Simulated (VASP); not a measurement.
# CoPtO2 (P1) in VASP: density of states with PBE+U

Aim: the density of states of CoPtO2 with PBE+U.

Everything below comes from runs of VASP 6.6.1. Logs are shortened: lines on timing, memory, paths and dates and some standing lists are left out, and cuts for length are marked.

### Step 1. The cell of the first run

The typed cell holds 4 atoms: a = 2.843 Å, b = 2.854 Å, c = 6.221 Å, α = 103.29°, β = 103.31°, γ = 60.30°.

### Step 2. Density of states, PBE+U, collinear spin, ferromagnetic start

POSCAR

```
CoPtO2
1.0
    1.4251220000      2.4598010000     -0.0031300000
   -1.4364120000      2.4663190000     -0.0023070000
    0.0020390000     -1.6486150000      5.9990660000
Pt Co O
1 1 2
Direct
    0.8829160000      0.9763090000      0.9834750000
    0.5164760000      0.6051490000      0.5287060000
    0.0274840000      0.1181740000      0.3363050000
    0.9445070000      0.9421360000      0.6827600000
```

INCAR.step1

```
SYSTEM = CoPtO2
  ALGO = Normal
  EDIFF = 1E-6
  ENCUT = 520
  GGA = PE
  ISIF = 2
  ISMEAR = 1
  ISPIN = 2
  LASPH = .True.
  LCHARG = .True.
  LDAU = .True.
  LDAUJ = 0 0.82 0
  LDAUL = -1 2 -1
  LDAUPRINT = 1
  LDAUTYPE = 1
  LDAUU = 0 3.63 0
  LMAXMIX = 4
  LREAL = .False.
  LWAVE = .False.
  MAGMOM = 0 3 0 0
  NBANDS = 28
  NELM = 150
  PREC = Accurate
  SIGMA = 0.021
```

KPOINTS.step1

```
Automatic mesh
0
Gamma
  7 7 3
  0 0 0.5
```

INCAR.step2

```
SYSTEM = CoPtO2
  ALGO = Normal
  EDIFF = 1E-6
  ENCUT = 520
  GGA = PE
  ICHARG = 11
  ISIF = 2
  ISMEAR = -5
  ISPIN = 2
  LASPH = .True.
  LCHARG = .False.
  LDAU = .True.
  LDAUJ = 0 0.82 0
  LDAUL = -1 2 -1
  LDAUPRINT = 1
  LDAUTYPE = 1
  LDAUU = 0 3.63 0
  LMAXMIX = 4
  LORBIT = 10
  LREAL = .False.
  LWAVE = .False.
  MAGMOM = 0 3 0 0
  NEDOS = 2001
  NELM = 150
  PREC = Accurate
  SIGMA = 0.021
```

KPOINTS.step2

```
k-points
0
Gamma
  11 11 5
  0 0 0
```

Potentials or basis: VASP PAW PBE potentials, release 64 (Pt, Co, O).

Launch:

```sh
> cat potpaw_PBE.64/Pt/POTCAR potpaw_PBE.64/Co/POTCAR potpaw_PBE.64/O/POTCAR > POTCAR
> cp INCAR.step1 INCAR
> cp KPOINTS.step1 KPOINTS
> mpirun -np 1 vasp_std > vasp.out
> cp INCAR.step2 INCAR
> cp KPOINTS.step2 KPOINTS
> mpirun -np 1 vasp_std > vasp.out
```

OUTCAR:

```text
SYSTEM = CoPtO2
   EDIFF = 1E-6
   ENCUT = 520
   GGA = PE
   ICHARG = 11
   ISIF = 2
   ISMEAR = -5
   ISPIN = 2
   LASPH = .True.
   LORBIT = 10
   LREAL = .False.
   NELM = 150
   PREC = Accurate

 ion  position               nearest neighbor table
   1  0.883  0.976  0.983-   4 1.89   3 2.12   2 2.93
   2  0.516  0.605  0.529-   4 1.80   3 1.87   4 1.88   3 1.88   4 2.00   3 2.38   1 2.93
   3  0.027  0.118  0.336-   2 1.87   2 1.88   1 2.12   2 2.38
   4  0.945  0.942  0.683-   2 1.80   2 1.88   1 1.89   2 2.00

  LATTYP: Found a triclinic cell.
 ALAT       =     2.8541223109
 B/A-ratio  =     1.0025994789
 C/A-ratio  =     2.1798200973
 COS(alpha) =     0.0006539969
 COS(beta)  =     0.2299270562
 COS(gamma) =     0.5052429989

  Lattice vectors:

 A1 = (   1.4364120000,  -2.4663190000,   0.0023070000)
 A2 = (   2.8615340000,  -0.0065180000,  -0.0008230000)
 A3 = (   0.0020390000,  -1.6486150000,   5.9990660000)

Analysis of symmetry for initial positions (statically):
=====================================================================
 Subroutine PRICEL returns:
 Original cell was already a primitive cell.

 Routine SETGRP: Setting up the symmetry group for a
 triclinic supercell.

 Subroutine GETGRP returns: Found  1 space group operations
 (whereof  1 operations were pure point group operations)
 out of a pool of  2 trial point group operations.

The static configuration has the point symmetry C_1 .

Analysis of symmetry for dynamics (positions and initial velocities):
=====================================================================
 Subroutine PRICEL returns:
 Original cell was already a primitive cell.

 Routine SETGRP: Setting up the symmetry group for a
 triclinic supercell.

 Subroutine GETGRP returns: Found  1 space group operations
 (whereof  1 operations were pure point group operations)
 out of a pool of  2 trial point group operations.

The dynamic configuration has the point symmetry C_1 .

Analysis of structural, dynamic, and magnetic symmetry:
=====================================================================
 Subroutine PRICEL returns:
 Original cell was already a primitive cell.

 Routine SETGRP: Setting up the symmetry group for a
 triclinic supercell.

 Subroutine GETGRP returns: Found  1 space group operations
 (whereof  1 operations were pure point group operations)
 out of a pool of  2 trial point group operations.

The overall configuration has the point symmetry C_1 .

 Subroutine INISYM returns: Found  1 space group operations
 (whereof  1 operations are pure point group operations),
 and found     1 'primitive' translations

----------------------------------------------------------------------------------------

                                     Primitive cell

  volume of cell :      42.2691

  direct lattice vectors                    reciprocal lattice vectors
     1.425122000  2.459801000 -0.003130000     0.349943349  0.203863247  0.055905115
    -1.436412000  2.466319000 -0.002307000    -0.348986180  0.202261171  0.055702402
     0.002039000 -1.648615000  5.999066000     0.000048376  0.000184147  0.166743204

  length of vectors
     2.842816116  2.854122311  6.221473173     0.408834872  0.407189996  0.166743313

  position of ions in fractional coordinates (direct lattice)
     0.882916000  0.976309000  0.983475000
     0.516476000  0.605149000  0.528706000
     0.027484000  0.118174000  0.336305000
[... 80 lines left out ...]
   ENCUT  =  520.0 eV  38.22 Ry    6.18 a.u.   5.29  5.31 11.57*2*pi/ulx,y,z
   NELM   =    150;   NELMIN=  2; NELMDL=  0     # of ELM steps
   EDIFF  = 0.1E-05   stopping-criterion for ELM
   LREAL  =      F    real-space projection
   EDIFFG = 0.1E-04   stopping-criterion for IOM
   NSW    =      0    number of steps for IOM
   IBRION =     -1    ionic relax: 0-MD 1-quasi-New 2-CG
   NFREE  =      0    steps in history (QN), initial steepest desc. (CG)
   ISIF   =      2    stress and relaxation
   ISYM   =      2    0-nonsym 1-usesym 2-fastsym
   POTIM  = 0.5000    time-step for ionic-motion
   TEBEG  =    0.0;   TEEND  =   0.0 temperature during run
   PSTRESS=    0.0 pullay stress
   NELECT =      31.0000    total number of electrons
   NUPDOWN=      -1.0000    fix difference up-down
   EMIN   =  10.00;   EMAX   =-10.00  energy-range for DOS
   EFERMI =   0.00;   METHOD = LEGACY
   ISMEAR =    -5;   SIGMA  =   0.02  broadening in eV -4-tet -1-fermi 0-gaus
   EFERMI_NEDOS =   21; number of points for ismear=-14 and -15
   IALGO  =     38    algorithm
   IMIX   =      4    mixing-type and parameters
     AMIX     =   0.40;   BMIX     =  1.00
     AMIX_MAG =   1.60;   BMIX_MAG =  1.00
  volume/ion in A,a.u.               =      10.57        71.31
  Fermi-wavevector in a.u.,A,eV,Ry     =   1.476344  2.789886 29.655144  2.179592
  Thomas-Fermi vector in A             =   2.590882
   LORBIT       =     10    0 simple, 1 ext, 2 COOP (PROOUT), +10 PAW based schemes
 LDA+U is selected, type is set to LDAUTYPE =  1
   angular momentum for each species LDAUL =    -1    2   -1
   U (eV)           for each species LDAUU =   0.0  3.6  0.0
   J (eV)           for each species LDAUJ =   0.0  0.8  0.0
   GGA     = PE    functional components
   LHFCALC =     F    Hartree Fock is set to
   AEXX    =    0.0000 exact exchange contribution
   IVDW    =     0    specifies the selected vdW correction
   LEPSILON=     F    determine dielectric tensor
   LRPA    =     F    only Hartree local field effects (RPA)
 spin polarized calculation
 Fermi weights with tetrahedron method with Bloechl corrections
  energy-cutoff  :      520.00
  volume of cell :       42.27
 maximum number of plane-waves:      1155
 NGX is ok and might be reduce to    24

atom =   2  type =  2  l = 2

 onsite density matrix

spin component  1

  0.9357  0.0082 -0.0082  0.0661 -0.0125
  0.0082  0.9920  0.0072 -0.0231 -0.0101
 -0.0082  0.0072  0.9561  0.0142 -0.0029
  0.0661 -0.0231  0.0142  0.8156  0.0066
 -0.0125 -0.0101 -0.0029  0.0066  0.9912

spin component  2

  0.8482  0.0654  0.0423  0.0974  0.2378
  0.0654  0.2078 -0.1287  0.0499 -0.0071
  0.0423 -0.1287  0.9310 -0.0123 -0.0658
  0.0974  0.0499 -0.0123  0.3555  0.0398
  0.2378 -0.0071 -0.0658  0.0398  0.2825

 occupancies and eigenvectors

  o =  0.1387  v =  0.0000  0.0000  0.0000  0.0000  0.0000  0.2510 -0.7414 -0.1793  0.1535 -0.5759      0.0000  0.0000  0.0000  0.0000  0.0000  0.0000  0.0000  0.0000  0.0000  0.0000
  o =  0.2222  v =  0.0000  0.0000  0.0000  0.0000  0.0000  0.2418  0.6079  0.0247 -0.1825 -0.7336      0.0000  0.0000  0.0000  0.0000  0.0000  0.0000  0.0000  0.0000  0.0000  0.0000
  o =  0.3443  v =  0.0000  0.0000  0.0000  0.0000  0.0000  0.1645 -0.2133 -0.0660 -0.9541  0.1126      0.0000  0.0000  0.0000  0.0000  0.0000  0.0000  0.0000  0.0000  0.0000  0.0000
  o =  0.7813  v =  0.4016 -0.1156  0.0973 -0.9020  0.0479  0.0000  0.0000  0.0000  0.0000  0.0000      0.0000  0.0000  0.0000  0.0000  0.0000  0.0000  0.0000  0.0000  0.0000  0.0000
  o =  0.9566  v = -0.2069  0.0771 -0.9483 -0.2091 -0.0906  0.0000  0.0000  0.0000  0.0000  0.0000      0.0000  0.0000  0.0000  0.0000  0.0000  0.0000  0.0000  0.0000  0.0000  0.0000
  o =  0.9566  v =  0.0000  0.0000  0.0000  0.0000  0.0000 -0.6796 -0.1741  0.6230 -0.1577 -0.3081      0.0000  0.0000  0.0000  0.0000  0.0000  0.0000  0.0000  0.0000  0.0000  0.0000
  o =  0.9619  v =  0.8236  0.1995 -0.2666  0.3294  0.3200  0.0000  0.0000  0.0000  0.0000  0.0000      0.0000  0.0000  0.0000  0.0000  0.0000  0.0000  0.0000  0.0000  0.0000  0.0000
  o =  0.9633  v =  0.0000  0.0000  0.0000  0.0000  0.0000  0.6242 -0.0707  0.7581  0.0888  0.1507      0.0000  0.0000  0.0000  0.0000  0.0000  0.0000  0.0000  0.0000  0.0000  0.0000
  o =  0.9850  v =  0.3132 -0.6480 -0.0965  0.1767 -0.6644  0.0000  0.0000  0.0000  0.0000  0.0000      0.0000  0.0000  0.0000  0.0000  0.0000  0.0000  0.0000  0.0000  0.0000  0.0000
  o =  1.0057  v = -0.1400 -0.7218 -0.1039  0.0544  0.6676  0.0000  0.0000  0.0000  0.0000  0.0000      0.0000  0.0000  0.0000  0.0000  0.0000  0.0000  0.0000  0.0000  0.0000  0.0000

 number of electron      31.0000001 magnetization       2.2244940

 Free energy of the ion-electron system (eV)
  ---------------------------------------------------
  ext. energy  EPLUGINS =         0.00000000
  ---------------------------------------------------
  free energy    TOTEN  =       -23.16940410 eV

  energy without entropy =      -23.16940410  energy(sigma->0) =      -23.16940410

 E-fermi :   7.9386     XC(G=0): -12.4950

 val. band max:        7.9704663634   @ k =  -0.0909   0.1818   0.0000
 cond. band min:       7.9187931208   @ k =   0.4545   0.0000   0.2000
 fundamental gap:     -0.0516732426
 Fermi energy:         7.9386310460

 spin component 1

 k-point     1 :       0.0000    0.0000    0.0000
  band No.  band energies     occupation
      1     -12.9986      1.00000
      2     -10.6086      1.00000
      3      -1.2637      1.00000
      4       0.5557      1.00000
      5       1.1790      1.00000
      6       1.5117      1.00000
[... 1145 lines left out ...]
     20      15.6867      0.00000
     21      19.1106      0.00000

 [... further k-points ...]
[... 5 lines left out ...]
  --------------------------------------------------------------------------------------
  -------------------------------------------------------------------------------------
  Total        0.0732376      1.9627762      4.8750323      0.9049245     -0.6546487     -0.3463652
  in kB        2.7760122     74.3974199    184.7840959     34.3004211    -24.8139214    -13.1286869
  external PRESSURE =      87.3191760 kB  Pullay stress =       0.0000000 kB

 VOLUME and BASIS-vectors are now :
 -----------------------------------------------------------------------------
  energy-cutoff  :      520.00
  volume of cell :       42.27
      direct lattice vectors                 reciprocal lattice vectors
     1.425122000  2.459801000 -0.003130000     0.349943349  0.203863247  0.055905115
    -1.436412000  2.466319000 -0.002307000    -0.348986180  0.202261171  0.055702402
     0.002039000 -1.648615000  5.999066000     0.000048376  0.000184147  0.166743204

 POSITION                                       TOTAL-FORCE (eV/Angst)
 -----------------------------------------------------------------------------------
     -0.14211      2.95832      5.89492         0.463062      1.343732      4.575687
     -0.13212      1.89129      3.16873         1.440845     -1.279604     -2.835321
     -0.12989     -0.19538      2.01716        -0.580105      0.251937     -1.280267
     -0.00587      3.52130      4.09079        -1.323802     -0.316065     -0.460099
 -----------------------------------------------------------------------------------
    total drift:                               -0.000702      0.006886     -0.014851

  FREE ENERGIE OF THE ION-ELECTRON SYSTEM (eV)
  ---------------------------------------------------
  free  energy   TOTEN  =       -23.1694040983 eV

  energy  without entropy=      -23.1694040983  energy(sigma->0) =      -23.16940410

 total charge

# of ion       s       p       d       tot
------------------------------------------
    1        0.647   0.565   8.081   9.293
    2        0.430   0.646   7.237   8.313
    3        1.570   3.378   0.000   4.948
    4        1.570   3.508   0.000   5.077
--------------------------------------------------
tot          4.216   8.096  15.318  27.631

 magnetization (x)

# of ion       s       p       d       tot
------------------------------------------
    1        0.002   0.002  -0.038  -0.034
    2        0.015   0.023   2.018   2.055
    3        0.010  -0.034   0.000  -0.024
    4        0.012   0.014   0.000   0.025
--------------------------------------------------
tot          0.039   0.005   1.980   2.023
```

Run time: 11 min. Hardware: 1 thread of Intel Xeon Platinum 8259CL at 2.50GHz (Skylake/Cascade Lake), shared host; peak memory 0.53 GiB.

Results:

```
Net moment                                            : 2.22 μB per cell
Site moments                                          : Pt -0.03; Co +2.06; O -0.02, +0.03 μB
Valence electrons inside the program's atomic spheres : Pt 9.29; Co 8.31; O 4.95, 5.08
```

Eigenvalues of the final occupation matrices:
```
    site  spin  trace               eigenvalues
site 2 d     1   4.69  0.78 0.96 0.96 0.99 1.01
site 2 d     2   2.62  0.14 0.22 0.34 0.96 0.96
```

Caveat: the k points lie up to 0.37 Å⁻¹ apart; spin-orbit coupling is left out, which moves the levels of the heavy elements; a cell with one magnetic atom can't hold antiferromagnetic order, which such compounds often take; tetrahedron occupations give inexact forces and stress in metals. The state reached can hang on the start; a lower one may exist.
